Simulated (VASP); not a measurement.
# AlCu3 (Fm-3m) in VASP: notebook, part 3 of 3

VASP 6.6.1. Earlier steps stand in the parts before.

## 5. Single point, r2SCAN

POSCAR

```
AlCu3
1.0
    0.0000000000      2.8609325026      2.8609325026
    2.8609325026      0.0000000000      2.8609325026
    2.8609325026      2.8609325026      0.0000000000
Al Cu
1 3
Direct
    0.0000000000      0.0000000000      0.0000000000
    0.5000000000      0.5000000000      0.5000000000
    0.2500000000      0.2500000000      0.2500000000
    0.7500000000      0.7500000000      0.7500000000
```

INCAR.step1

```
PREC     = Accurate       # precision mode
ENCUT    = 520            # plane-wave cutoff, eV
ISMEAR   = 0              # smearing method
SIGMA    = 0.1            # smearing width, eV
LREAL    = F              # projectors in reciprocal space
LASPH    = T              # aspherical terms in the spheres
NELM     = 80             # most SCF steps
NBANDS   = 26             # bands
GGA      = PE             # functional
ALGO     = Normal         # electronic algorithm
EDIFF    = 1E-4           # SCF threshold, eV
LWAVE    = T              # write WAVECAR
LCHARG   = F              # write CHGCAR
```

INCAR.step2

```
PREC     = Accurate       # precision mode
ENCUT    = 520            # plane-wave cutoff, eV
EDIFF    = 1E-6           # SCF threshold, eV
ISMEAR   = 0              # smearing method
SIGMA    = 0.1            # smearing width, eV
LREAL    = F              # projectors in reciprocal space
LASPH    = T              # aspherical terms in the spheres
NELM     = 80             # most SCF steps
ALGO     = Normal         # electronic algorithm
ISIF     = 2              # what is computed and relaxed
LWAVE    = F              # write WAVECAR
LCHARG   = F              # write CHGCAR
METAGGA  = R2SCAN         # meta-GGA
LMIXTAU  = T            
NBANDS   = 26             # bands
ISTART   = 1
```

KPOINTS

```
Automatic mesh
0
Gamma
  12 12 12
```

Potentials or basis: VASP PAW PBE potentials, release 64 (Al, Cu).

Command:

```sh
$ cat potpaw_PBE.64/Al/POTCAR potpaw_PBE.64/Cu/POTCAR > POTCAR
$ cp INCAR.step1 INCAR
$ mpirun -np 1 vasp_std > vasp.out
$ cp INCAR.step2 INCAR
$ mpirun -np 1 vasp_std > vasp.out
```

OUTCAR:

```text
PREC = Accurate
   ENCUT = 520
   EDIFF = 1E-6
   ISMEAR = 0
   LREAL = F
   LASPH = T
   NELM = 80
   ISIF = 2
   METAGGA = R2SCAN
   ISTART = 1

 ion  position               nearest neighbor table
   1  0.000  0.000  0.000-   4 2.48   4 2.48   4 2.48   3 2.48   3 2.48   3 2.48   4 2.48   3 2.48
                             2 2.86   2 2.86   2 2.86   2 2.86   2 2.86   2 2.86
   2  0.500  0.500  0.500-   3 2.48   3 2.48   3 2.48   4 2.48   4 2.48   4 2.48   4 2.48   3 2.48
                             1 2.86   1 2.86   1 2.86   1 2.86   1 2.86   1 2.86
   3  0.250  0.250  0.250-   1 2.48   1 2.48   1 2.48   2 2.48   2 2.48   2 2.48   2 2.48   1 2.48

   4  0.750  0.750  0.750-   2 2.48   2 2.48   2 2.48   1 2.48   1 2.48   1 2.48   2 2.48   1 2.48

  LATTYP: Found a face centered cubic cell.
 ALAT       =     5.7218650052

  Lattice vectors:

 A1 = (   0.0000000000,   2.8609325026,   2.8609325026)
 A2 = (   2.8609325026,   0.0000000000,   2.8609325026)
 A3 = (   2.8609325026,   2.8609325026,   0.0000000000)

Analysis of symmetry for initial positions (statically):
=====================================================================
 Subroutine PRICEL returns:
 Original cell was already a primitive cell.

 Routine SETGRP: Setting up the symmetry group for a
 face centered cubic supercell.

 Subroutine GETGRP returns: Found 48 space group operations
 (whereof 48 operations were pure point group operations)
 out of a pool of 48 trial point group operations.

The static configuration has the point symmetry O_h .

Analysis of symmetry for dynamics (positions and initial velocities):
=====================================================================
 Subroutine PRICEL returns:
 Original cell was already a primitive cell.

 Routine SETGRP: Setting up the symmetry group for a
 face centered cubic supercell.

 Subroutine GETGRP returns: Found 48 space group operations
 (whereof 48 operations were pure point group operations)
 out of a pool of 48 trial point group operations.

The dynamic configuration has the point symmetry O_h .

 Subroutine INISYM returns: Found 48 space group operations
 (whereof 48 operations are pure point group operations),
 and found     1 'primitive' translations

----------------------------------------------------------------------------------------

                                     Primitive cell

  volume of cell :      46.8331

  direct lattice vectors                    reciprocal lattice vectors
     0.000000000  2.860932503  2.860932503    -0.174768192  0.174768192  0.174768192
     2.860932503  0.000000000  2.860932503     0.174768192 -0.174768192  0.174768192
     2.860932503  2.860932503  0.000000000     0.174768192  0.174768192 -0.174768192

  length of vectors
     4.045969546  4.045969546  4.045969546     0.302707388  0.302707388  0.302707388

  position of ions in fractional coordinates (direct lattice)
     0.000000000  0.000000000  0.000000000
     0.500000000  0.500000000  0.500000000
     0.250000000  0.250000000  0.250000000
     0.750000000  0.750000000  0.750000000

  ion indices of the primitive-cell ions
   primitive index   ion index
                 1           1
                 2           2
                 3           3
                 4           4

----------------------------------------------------------------------------------------

 KPOINTS: Automatic mesh

Automatic generation of k-mesh.
 Grid dimensions read from file:
 generate k-points for:   12   12   12

 Generating k-lattice:

  Cartesian coordinates                     Fractional coordinates (reciprocal lattice)
    -0.014564016  0.014564016  0.014564016     0.083333333  0.000000000  0.000000000
     0.014564016 -0.014564016  0.014564016     0.000000000  0.083333333  0.000000000
     0.014564016  0.014564016 -0.014564016     0.000000000  0.000000000  0.083333333

  Length of vectors
     0.025225616  0.025225616  0.025225616

  Shift w.r.t. Gamma in fractional coordinates (k-lattice)
     0.000000000  0.000000000  0.000000000

 Subroutine IBZKPT returns following result:
 ===========================================

 Found     72 irreducible k-points:

 Following reciprocal coordinates:
            Coordinates               Weight
  0.000000  0.000000  0.000000      1.000000
  0.083333  0.000000  0.000000      8.000000
  0.166667  0.000000  0.000000      8.000000
  0.250000  0.000000  0.000000      8.000000
  0.333333  0.000000  0.000000      8.000000
  0.416667  0.000000  0.000000      8.000000
[... 16 lines left out ...]
  0.500000  0.166667  0.000000     24.000000
 -0.416667  0.166667  0.000000     24.000000
 [... further k-points ...]
   k-points           NKPTS =     72   k-points in BZ     NKDIM =     72   number of bands    NBANDS=     26
   number of dos      NEDOS =    301   number of ions     NIONS =      4
   total plane-waves  NPLWV =  27000
   dimension x,y,z NGX =    30 NGY =   30 NGZ =   30
   dimension x,y,z NGXF=    60 NGYF=   60 NGZF=   60
   ions per type =               1   3
   NGX,Y,Z   is equivalent  to a cutoff of  12.33, 12.33, 12.33 a.u.
   NGXF,Y,Z  is equivalent  to a cutoff of  24.65, 24.65, 24.65 a.u.
 SYSTEM =  unknown system
   PREC   = accura    normal or accurate (medium, high low for compatibility)
   ISTART =      1    job   : 0-new  1-cont  2-samecut
   ICHARG =      0    charge: 1-file 2-atom 10-const
   ISPIN  =      1    spin polarized calculation?
   LNONCOLLINEAR =      F non collinear calculations
   LSORBIT =      F    spin-orbit coupling
   LASPH  =      T    aspherical Exc in radial PAW
   ENCUT  =  520.0 eV  38.22 Ry    6.18 a.u.   7.52  7.52  7.52*2*pi/ulx,y,z
   NELM   =     80;   NELMIN=  2; NELMDL=  0     # of ELM steps
   EDIFF  = 0.1E-05   stopping-criterion for ELM
   LREAL  =      F    real-space projection
   EDIFFG = 0.1E-04   stopping-criterion for IOM
   NSW    =      0    number of steps for IOM
   IBRION =     -1    ionic relax: 0-MD 1-quasi-New 2-CG
   NFREE  =      0    steps in history (QN), initial steepest desc. (CG)
   ISIF   =      2    stress and relaxation
   ISYM   =      2    0-nonsym 1-usesym 2-fastsym
   POTIM  = 0.5000    time-step for ionic-motion
   TEBEG  =    0.0;   TEEND  =   0.0 temperature during run
   PSTRESS=    0.0 pullay stress
   NELECT =      36.0000    total number of electrons
   NUPDOWN=      -1.0000    fix difference up-down
   EMIN   =  10.00;   EMAX   =-10.00  energy-range for DOS
   EFERMI =   0.00;   METHOD = LEGACY
   ISMEAR =     0;   SIGMA  =   0.10  broadening in eV -4-tet -1-fermi 0-gaus
   EFERMI_NEDOS =   21; number of points for ismear=-14 and -15
   IALGO  =     38    algorithm
   IMIX   =      4    mixing-type and parameters
     AMIX     =   0.40;   BMIX     =  1.00
     AMIX_MAG =   1.60;   BMIX_MAG =  1.00
  volume/ion in A,a.u.               =      11.71        79.01
  Fermi-wavevector in a.u.,A,eV,Ry     =   1.499655  2.833937 30.599032  2.248965
  Thomas-Fermi vector in A             =   2.611257
   LORBIT       =      0    0 simple, 1 ext, 2 COOP (PROOUT), +10 PAW based schemes
   METAGGA = R2SCAN    functional components
   LHFCALC =     F    Hartree Fock is set to
   AEXX    =    0.0000 exact exchange contribution
   IVDW    =     0    specifies the selected vdW correction
   LEPSILON=     F    determine dielectric tensor
   LRPA    =     F    only Hartree local field effects (RPA)
 non-spin polarized calculation
 Gauss-broadening in eV      SIGMA  =   0.10
  energy-cutoff  :      520.00
  volume of cell :       46.83
 maximum number of plane-waves:      1283
   NGX = 15   NGY = 15   NGZ = 15

 number of electron      36.0000014 magnetization

 Free energy of the ion-electron system (eV)
  ---------------------------------------------------
  ext. energy  EPLUGINS =         0.00000000
  ---------------------------------------------------
  free energy    TOTEN  =       -39.93043221 eV

  energy without entropy =      -39.92558626  energy(sigma->0) =      -39.92800923

 E-fermi :   8.8597     XC(G=0): -13.5210

 val. band max:        8.8231865348   @ k =  -0.4167   0.1667   0.0000
 cond. band min:       8.8660761180   @ k =  -0.1667   0.1667   0.0000
 fundamental gap:      0.0428895832
 Fermi energy:         8.8597034693

 k-point     1 :       0.0000    0.0000    0.0000
  band No.  band energies     occupation
      1      -2.4444      2.00000
      2       3.8173      2.00000
      3       3.8173      2.00000
      4       3.9278      2.00000
      5       3.9279      2.00000
      6       3.9279      2.00000
[... 685 lines left out ...]
     25      18.5901      0.00000
     26      20.1877      0.00000

 [... further k-points ...]
[... 5 lines left out ...]
  --------------------------------------------------------------------------------------
  -------------------------------------------------------------------------------------
  Total        1.4878455      1.4878455      1.4878455     -0.0000000     -0.0000000     -0.0000000
  in kB       50.8997418     50.8997418     50.8997418     -0.0000000     -0.0000000     -0.0000000
  external PRESSURE =      50.8997418 kB  Pullay stress =       0.0000000 kB

 VOLUME and BASIS-vectors are now :
 -----------------------------------------------------------------------------
  energy-cutoff  :      520.00
  volume of cell :       46.83
      direct lattice vectors                 reciprocal lattice vectors
     0.000000000  2.860932503  2.860932503    -0.174768192  0.174768192  0.174768192
     2.860932503  0.000000000  2.860932503     0.174768192 -0.174768192  0.174768192
     2.860932503  2.860932503  0.000000000     0.174768192  0.174768192 -0.174768192

 POSITION                                       TOTAL-FORCE (eV/Angst)
 -----------------------------------------------------------------------------------
      0.00000      0.00000      0.00000        -0.000000     -0.000000     -0.000000
      2.86093      2.86093      2.86093        -0.000000      0.000000      0.000000
      1.43047      1.43047      1.43047         0.000000      0.000000     -0.000000
      4.29140      4.29140      4.29140        -0.000000     -0.000000     -0.000000
 -----------------------------------------------------------------------------------
    total drift:                                0.000000     -0.000000      0.000000

  FREE ENERGIE OF THE ION-ELECTRON SYSTEM (eV)
  ---------------------------------------------------
  free  energy   TOTEN  =       -39.9304322080 eV

  energy  without entropy=      -39.9255862606  energy(sigma->0) =      -39.92800923
```

Wall time 3.3 min (1 thread of AMD EPYC 9R45 (Zen 5), shared host); peak memory 0.19 GiB.

What came out:

```yaml
Free_energy: -39.9304 eV
Pressure: 5.1 GPa
Band_gap_on_the_k_mesh: zero (bands 18 and 19 overlap by 6.16 eV)
```

Levels at points of the mesh, in eV from the Fermi level:
```
           k point  band 16  band 17  band 18  band 19  band 20  band 21
(0.00, 0.00, 0.00)    -2.64     3.95     3.95     3.95     4.44     4.44
(0.50, 0.00, 0.00)    -2.58    -2.27     2.82     2.82     3.12     3.12
(0.50, 0.50, 0.00)    -2.43    -2.35    -2.35    -2.21     2.24     2.72
```

Caveat: the cell stands under pressure; the PAW data sets were made with another functional, which shifts forces and pressure a little.

## 6. Single point, r2SCAN

This run uses another cell than the first one, of 11.92 Å³/atom.

POSCAR

```
AlCu3
1.0
    0.0000000000      2.8782791530      2.8782791530
    2.8782791530      0.0000000000      2.8782791530
    2.8782791530      2.8782791530      0.0000000000
Al Cu
1 3
Direct
    0.0000000000      0.0000000000      0.0000000000
    0.5000000000      0.5000000000      0.5000000000
    0.2500000000      0.2500000000      0.2500000000
    0.7500000000      0.7500000000      0.7500000000
```

INCAR.step1

```
SYSTEM = AlCu3
  PREC = Accurate
  ENCUT = 520
  ISMEAR = 0
  SIGMA = 0.1
  LREAL = .FALSE.
  LASPH = .TRUE.
  NELM = 100
  NBANDS = 26
  GGA = PE
  ALGO = Normal
  EDIFF = 1E-4
  LWAVE = .TRUE.
  LCHARG = .FALSE.
```

INCAR.step2

```
SYSTEM = AlCu3
  PREC = Accurate
  ENCUT = 520
  EDIFF = 1E-7
  ISMEAR = 0
  SIGMA = 0.1
  LREAL = .FALSE.
  LASPH = .TRUE.
  NELM = 100
  ALGO = Normal
  ISIF = 2
  LWAVE = .FALSE.
  LCHARG = .FALSE.
  METAGGA = R2SCAN
  LMIXTAU = .TRUE.
  NBANDS = 26
  ISTART = 1
```

KPOINTS

```
Automatic mesh
0
G
  12 12 12
  0 0 0
```

Potentials or basis: VASP PAW PBE potentials, release 64 (Al, Cu).

Command:

```sh
$ cat potpaw_PBE.64/Al/POTCAR potpaw_PBE.64/Cu/POTCAR > POTCAR
$ cp INCAR.step1 INCAR
$ mpirun -np 1 vasp_std > vasp.out
$ cp INCAR.step2 INCAR
$ mpirun -np 1 vasp_std > vasp.out
```

It took 4.9 min on 1 thread of AMD EPYC 9R45 (Zen 5), shared host; peak memory 0.19 GiB.

The run converged. Its results:

| Item | Value |
| --- | --- |
| Free energy | -39.9509 eV |
| Pressure | 2.2 GPa |
| Band gap on the k mesh | zero (bands 18 and 19 overlap by 6.12 eV) |

Levels at points of the mesh, in eV from the Fermi level:
```
           k point  band 15  band 16  band 17  band 18  band 19  band 20  band 21  band 22
(0.00, 0.00, 0.00)    -2.60    -2.60     3.93     3.93     3.93     4.38     4.38     4.38
(0.50, 0.00, 0.00)    -2.54    -2.54    -2.24     2.82     2.82     3.07     3.07     4.13
(0.50, 0.50, 0.00)    -2.44    -2.40    -2.29    -2.29    -2.19     2.19     2.64    11.56
```

Caveat: the PAW data sets were made with another functional, which shifts forces and pressure a little.

## 7. The runs side by side

| task | cell | cutoff (eV) | gap on the mesh (eV) | pressure (GPa) |
| --- | --- | --- | --- | --- |
| relaxation of cell and atoms | relaxed to 5 GPa from a = 4.045 Å, angles 60.0°, 4 atoms | 600 | none | 5.0 |
| single point | a = 3.949 Å, angles 60.0°, 4 atoms | 520 | none | 20.1 |
| single point | a = 4.010 Å, angles 60.0°, 4 atoms | 520 | none | 10.2 |
| single point | a = 4.046 Å, angles 60.0°, 4 atoms | 520 | none | 5.1 |
| single point | a = 4.071 Å, angles 60.0°, 4 atoms | 520 | none | 2.2 |

Alike in all rows: level r2SCAN; potentials or basis VASP PAW PBE potentials, release 64 (Al, Cu); no spin polarisation; k mesh 12 × 12 × 12; smearing gaussian 0.1 eV.

Caveats: the PAW data sets were made with another functional, which shifts forces and pressure a little; the cell stands under pressure (at least some runs); the cell is relaxed towards a set pressure, so the run minimises the enthalpy, not the energy (at least some runs).

Absolute energies hang on the potentials; compare differences alone.

The gap in the log of VASP goes by the Fermi energy; the results here count the filled bands.